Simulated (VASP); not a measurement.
Wanted: the native input for a VASP 6.6.1 run.

| Quantity | Value |
| --- | --- |
| Task | relaxation of cell and atoms |
| Functional | PBE |
| Dispersion | D3(BJ) |
| Potentials or basis | VASP PAW PBE potentials, release 64 (Ta_pv, Se, F) |
| Cutoff | 600 eV |
| k mesh | 18 × 18 × 8 |
| Occupations | gaussian, width 0.1 eV |
| Spin | no spin polarisation |
| Dipole correction | no |
| Further INCAR settings | ALGO = Normal; EDIFF = 1e-06; IBRION = 2; EDIFFG = -0.01; NSW = 100; ISIF = 3 |

The structure of TaSeF lies in POSCAR:

```
TaSeF
1.0
    3.1188323339      0.0000000000      0.0000000000
   -1.5594161669      2.7009880313      0.0000000000
    0.0000000000      0.0000000000      6.0346572164
Ta Se F
1 1 1
Direct
    0.6666666667      0.3333333333      0.3011257877
    0.0000000000      0.0000000000      0.0010299626
    0.3333333333      0.6666666667      0.5366047698
```

One way to write it, as run:

INCAR

```
PREC = Accurate
ENCUT = 600
EDIFF = 1E-6
ISMEAR = 0
SIGMA = 0.1
LREAL = F
LASPH = T
NELM = 100
ALGO = Normal
ISIF = 3
LWAVE = F
LCHARG = F
GGA = PE
IVDW = 12
IBRION = 2
NSW = 100
EDIFFG = -0.01
```

KPOINTS

```
Automatic mesh
0
Gamma
  18 18 8
```

Potentials or basis: VASP PAW PBE potentials, release 64 (Ta_pv, Se, F).

Launch:

```bash
$ cat potpaw_PBE.64/Ta_pv/POTCAR potpaw_PBE.64/Se/POTCAR potpaw_PBE.64/F/POTCAR > POTCAR
$ mpirun -np 1 vasp_std > vasp.out
```

It gave:

* Relaxed volume: 17.01 Å³/atom
* Relaxed cell: a = 3.115 Å, b = 3.115 Å, c = 6.071 Å, α = 90.00°, β = 90.00°, γ = 120.00°
* Space group after relaxing (to 0.1 Å): P3m1 (No. 156)
* Energy gained by relaxing: 0.2 meV/atom
* Ionic steps: 11
* Pressure after relaxing: 0.0 GPa
* Largest force after relaxing: 0.005 eV/Å
* Band gap on the k mesh: zero (bands 12 and 13 overlap by 0.30 eV)
* Dispersion energy per atom: -0.321 eV

Caveat: spin-orbit coupling is left out, which moves the levels of the heavy elements.

Wall time 8.8 min on 1 thread of Intel(R) Xeon(R) 6975P-C (Granite Rapids), on a shared host, peak memory 0.47 GiB.
